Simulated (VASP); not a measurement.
# Zr2BiN2 (P4/mmm) in VASP: notebook

Zr2BiN2 is run at these levels: PBE; tasks: single point, relaxation of cell and atoms.

Program: VASP 6.6.1. These are calculated values, not measurements. Logs are shortened: lines on timing, memory, paths and dates and some standing lists are left out, and cuts for length are marked.

### Step 1. The cell of the first run

Symmetry: P4/mmm, No. 123, tetragonal system. Conventional cell: a = 4.399 Å, b = 4.399 Å, c = 4.553 Å, α = 90.00°, β = 90.00°, γ = 90.00°. Within 3.2 Å of Zr (site symmetry mmm) lie 4 N at 2.31 Å and 4 Zr at 3.11 Å and 4 Bi at 3.17 Å. Within 4.6 Å of Bi (site symmetry 4/mmm) lie 8 Zr at 3.17 Å and 16 N at 3.48 to 4.32 Å and 6 Bi at 4.40 to 4.55 Å. N (site symmetry 4mm) has 1 N at 1.43 Å within 1.9 Å.

The cell was generated, and may not be a known phase.

### Step 2. Single point, PBE

Contents of INCAR:

```
SYSTEM = Zr2BiN2
PREC = Accurate ; ENCUT = 520
EDIFF = 1E-7 ; ISMEAR = 0
SIGMA = 0.1 ; LREAL = .False.
LASPH = .True. ; NELM = 100
ALGO = Normal ; ISIF = 2
LWAVE = .False. ; LCHARG = .False.
GGA = PE ; NBANDS = 32
```

Contents of KPOINTS:

```
regular mesh
0
Gamma
  8 8 8
  0 0 0
```

Contents of POSCAR:

```
Zr2BiN2
1.0
    4.3994058606      0.0000000000      0.0000000000
    0.0000000000      4.3994058606      0.0000000000
    0.0000000000      0.0000000000      4.5532983542
Zr Bi N
2 1 2
Direct
    0.5000000000      0.0000000000      0.5000000000
    0.0000000000      0.5000000000      0.5000000000
    0.0000000000      0.0000000000      0.0000000000
    0.5000000000      0.5000000000      0.6570356276
    0.5000000000      0.5000000000      0.3429643724
```

Potentials or basis: VASP PAW PBE potentials, release 64 (Zr_sv, Bi_d, N).

Started as:

```console
$ cat potpaw_PBE.64/Zr_sv/POTCAR potpaw_PBE.64/Bi_d/POTCAR potpaw_PBE.64/N/POTCAR > POTCAR
$ mpirun -np 1 vasp_std > vasp.out
```

OUTCAR:

```text
SYSTEM = Zr2BiN2
   PREC = Accurate
   ENCUT = 520
   EDIFF = 1E-7
   ISMEAR = 0
   LREAL = .False.
   LASPH = .True.
   NELM = 100
   ISIF = 2
   GGA = PE

 ion  position               nearest neighbor table
   1  0.500  0.000  0.500-   4 2.31   5 2.31   4 2.31   5 2.31   2 3.11   2 3.11   2 3.11   2 3.11
                             3 3.17   3 3.17   3 3.17   3 3.17
   2  0.000  0.500  0.500-   4 2.31   5 2.31   4 2.31   5 2.31   1 3.11   1 3.11   1 3.11   1 3.11
                             3 3.17   3 3.17   3 3.17   3 3.17
   3  0.000  0.000  0.000-   1 3.17   2 3.17   1 3.17   2 3.17   2 3.17   2 3.17   1 3.17   1 3.17

   4  0.500  0.500  0.657-   5 1.43   2 2.31   1 2.31   1 2.31   2 2.31
   5  0.500  0.500  0.343-   4 1.43   2 2.31   1 2.31   1 2.31   2 2.31

  LATTYP: Found a simple tetragonal cell.
 ALAT       =     4.3994058606
 C/A-ratio  =     1.0349802902

  Lattice vectors:

 A1 = (   4.3994058606,   0.0000000000,   0.0000000000)
 A2 = (   0.0000000000,   4.3994058606,   0.0000000000)
 A3 = (   0.0000000000,   0.0000000000,   4.5532983542)

Analysis of symmetry for initial positions (statically):
=====================================================================
 Subroutine PRICEL returns:
 Original cell was already a primitive cell.

 Routine SETGRP: Setting up the symmetry group for a
 simple tetragonal supercell.

 Subroutine GETGRP returns: Found 16 space group operations
 (whereof 16 operations were pure point group operations)
 out of a pool of 16 trial point group operations.

The static configuration has the point symmetry D_4h.

Analysis of symmetry for dynamics (positions and initial velocities):
=====================================================================
 Subroutine PRICEL returns:
 Original cell was already a primitive cell.

 Routine SETGRP: Setting up the symmetry group for a
 simple tetragonal supercell.

 Subroutine GETGRP returns: Found 16 space group operations
 (whereof 16 operations were pure point group operations)
 out of a pool of 16 trial point group operations.

The dynamic configuration has the point symmetry D_4h.

 Subroutine INISYM returns: Found 16 space group operations
 (whereof 16 operations are pure point group operations),
 and found     1 'primitive' translations

----------------------------------------------------------------------------------------

[... 99 lines left out ...]
   LREAL  =      F    real-space projection
   EDIFFG = 0.1E-05   stopping-criterion for IOM
   NSW    =      0    number of steps for IOM
   IBRION =     -1    ionic relax: 0-MD 1-quasi-New 2-CG
   NFREE  =      0    steps in history (QN), initial steepest desc. (CG)
   ISIF   =      2    stress and relaxation
   ISYM   =      2    0-nonsym 1-usesym 2-fastsym
   POTIM  = 0.5000    time-step for ionic-motion
   TEBEG  =    0.0;   TEEND  =   0.0 temperature during run
   PSTRESS=    0.0 pullay stress
   NELECT =      49.0000    total number of electrons
   NUPDOWN=      -1.0000    fix difference up-down
   EMIN   =  10.00;   EMAX   =-10.00  energy-range for DOS
   EFERMI =   0.00;   METHOD = LEGACY
   ISMEAR =     0;   SIGMA  =   0.10  broadening in eV -4-tet -1-fermi 0-gaus
   EFERMI_NEDOS =   21; number of points for ismear=-14 and -15
   IALGO  =     38    algorithm
   IMIX   =      4    mixing-type and parameters
     AMIX     =   0.40;   BMIX     =  1.00
     AMIX_MAG =   1.60;   BMIX_MAG =  1.00
  volume/ion in A,a.u.               =      17.63       118.94
  Fermi-wavevector in a.u.,A,eV,Ry     =   1.346177  2.543905 24.656373  1.812192
  Thomas-Fermi vector in A             =   2.474030
   LORBIT       =      0    0 simple, 1 ext, 2 COOP (PROOUT), +10 PAW based schemes
   GGA     = PE    functional components
   LHFCALC =     F    Hartree Fock is set to
   AEXX    =    0.0000 exact exchange contribution
   IVDW    =     0    specifies the selected vdW correction
   LEPSILON=     F    determine dielectric tensor
   LRPA    =     F    only Hartree local field effects (RPA)
 non-spin polarized calculation
 Gauss-broadening in eV      SIGMA  =   0.10
  energy-cutoff  :      520.00
  volume of cell :       88.13
 maximum number of plane-waves:      2432
 NGX is ok and might be reduce to    36

 number of electron      48.9999995 magnetization

 Free energy of the ion-electron system (eV)
  ---------------------------------------------------
  ext. energy  EPLUGINS =         0.00000000
  ---------------------------------------------------
  free energy    TOTEN  =       -39.11271941 eV

  energy without entropy =      -39.09032930  energy(sigma->0) =      -39.10152435

 E-fermi :   8.2979     XC(G=0): -11.0292

 val. band max:        8.2935739070   @ k =   0.1250   0.0000   0.2500
 cond. band min:       8.3075691354   @ k =   0.0000   0.0000   0.1250
 fundamental gap:      0.0139952284
 Fermi energy:         8.2979081354

 k-point     1 :       0.0000    0.0000    0.0000
  band No.  band energies     occupation
      1     -40.7558      2.00000
      2     -40.6115      2.00000
      3     -19.1151      2.00000
      4     -19.1151      2.00000
      5     -18.8702      2.00000
      6     -18.6851      2.00000
[... 829 lines left out ...]
     31      11.9364      0.00000
     32      12.8765      0.00000

 [... further k-points ...]

------------------------ aborting loop because EDIFF is reached ----------------------------------------

  FORCE on cell =-STRESS in cart. coord.  units (eV):
  Direction    XX          YY          ZZ          XY          YZ          ZX
  --------------------------------------------------------------------------------------
  -------------------------------------------------------------------------------------
  Total        0.0583890      0.0583890      0.1682495      0.0000000      0.0000000      0.0000000
  in kB        1.0615187      1.0615187      3.0587935      0.0000000      0.0000000      0.0000000
  external PRESSURE =       1.7272770 kB  Pullay stress =       0.0000000 kB

 VOLUME and BASIS-vectors are now :
 -----------------------------------------------------------------------------
  energy-cutoff  :      520.00
  volume of cell :       88.13
      direct lattice vectors                 reciprocal lattice vectors
     4.399405861  0.000000000  0.000000000     0.227303420  0.000000000  0.000000000
     0.000000000  4.399405861  0.000000000     0.000000000  0.227303420  0.000000000
     0.000000000  0.000000000  4.553298354     0.000000000  0.000000000  0.219621014

 POSITION                                       TOTAL-FORCE (eV/Angst)
 -----------------------------------------------------------------------------------
      2.19970      0.00000      2.27665        -0.000000     -0.000000      0.000000
      0.00000      2.19970      2.27665        -0.000000     -0.000000      0.000000
      0.00000      0.00000      0.00000        -0.000000     -0.000000      0.000000
      2.19970      2.19970      2.99168        -0.000000      0.000000      0.142472
      2.19970      2.19970      1.56162         0.000000      0.000000     -0.142472
 -----------------------------------------------------------------------------------
    total drift:                                0.000000      0.000000      0.000000

  FREE ENERGIE OF THE ION-ELECTRON SYSTEM (eV)
  ---------------------------------------------------
  free  energy   TOTEN  =       -39.1127194121 eV

  energy  without entropy=      -39.0903292963  energy(sigma->0) =      -39.10152435
```

OSZICAR:

```text
N       E                     dE             d eps       ncg     rms          rms(c)
DAV:   1     0.580301471605E+03    0.58030E+03   -0.24610E+04  4808   0.167E+03
DAV:   2     0.211805508107E+02   -0.55912E+03   -0.53337E+03  5136   0.502E+02
DAV:   3    -0.408639964395E+02   -0.62045E+02   -0.59729E+02  7400   0.159E+02
DAV:   4    -0.450382813512E+02   -0.41743E+01   -0.41472E+01  7344   0.358E+01
DAV:   5    -0.452756921636E+02   -0.23741E+00   -0.23734E+00  7168   0.631E+00    0.233E+01
DAV:   6    -0.397367186630E+02    0.55390E+01   -0.33814E+01  5856   0.270E+01    0.102E+01
DAV:   7    -0.392002350707E+02    0.53648E+00   -0.52105E+00  6536   0.108E+01    0.681E+00
DAV:   8    -0.391324486739E+02    0.67786E-01   -0.71387E-01  6320   0.507E+00    0.128E+00
DAV:   9    -0.391121941772E+02    0.20254E-01   -0.13983E-01  6552   0.191E+00    0.395E-01
DAV:  10    -0.391127601542E+02   -0.56598E-03   -0.13098E-02  6104   0.830E-01    0.190E-01
DAV:  11    -0.391127615823E+02   -0.14281E-05   -0.10346E-03  7544   0.210E-01    0.487E-02
DAV:  12    -0.391127245440E+02    0.37038E-04   -0.12936E-04  6672   0.721E-02    0.312E-02
DAV:  13    -0.391127192107E+02    0.53333E-05   -0.15096E-05  6752   0.248E-02    0.595E-03
DAV:  14    -0.391127201577E+02   -0.94705E-06   -0.61881E-06  6536   0.127E-02    0.546E-03
DAV:  15    -0.391127193578E+02    0.79992E-06   -0.15855E-06  5880   0.629E-03    0.761E-04
DAV:  16    -0.391127194121E+02   -0.54250E-07   -0.99498E-08  4024   0.192E-03
   1 F= -.39112719E+02 E0= -.39101524E+02  d E =-.223901E-01
```

stdout:

```text
POSCAR found type information on POSCAR ZrBiN
 POSCAR found :  3 types and       5 ions
 scaLAPACK will be used
 LDA part: xc-table for (Slater+PW92), standard interpolation
 POSCAR, INCAR and KPOINTS ok, starting setup
 FFT: planning ... GRIDC
 FFT: planning ... GRID_SOFT
 FFT: planning ... GRID
 WAVECAR not read
 entering main loop
```

Wall time 7.3 min (1 thread of AMD EPYC, shared host); peak memory 0.31 GiB.

Results:

```
Free energy            : -39.1127 eV
Pressure               : 0.2 GPa
Largest force          : 0.142 eV/Å
Band gap on the k mesh : zero (an odd number of electrons rules out a gap without spin polarisation)
```

Forces in eV/Å, atoms in the order of the input:
```
Zr   0.000  0.000  0.000
Zr   0.000  0.000  0.000
Bi   0.000  0.000  0.000
N    0.000  0.000  0.142
N    0.000  0.000 -0.142
```

Caveat: spin-orbit coupling is left out, which moves the levels of the heavy elements.

(Part 1 of 3 ends here.)

The gap in the log of VASP goes by the Fermi energy; the results here count the filled bands.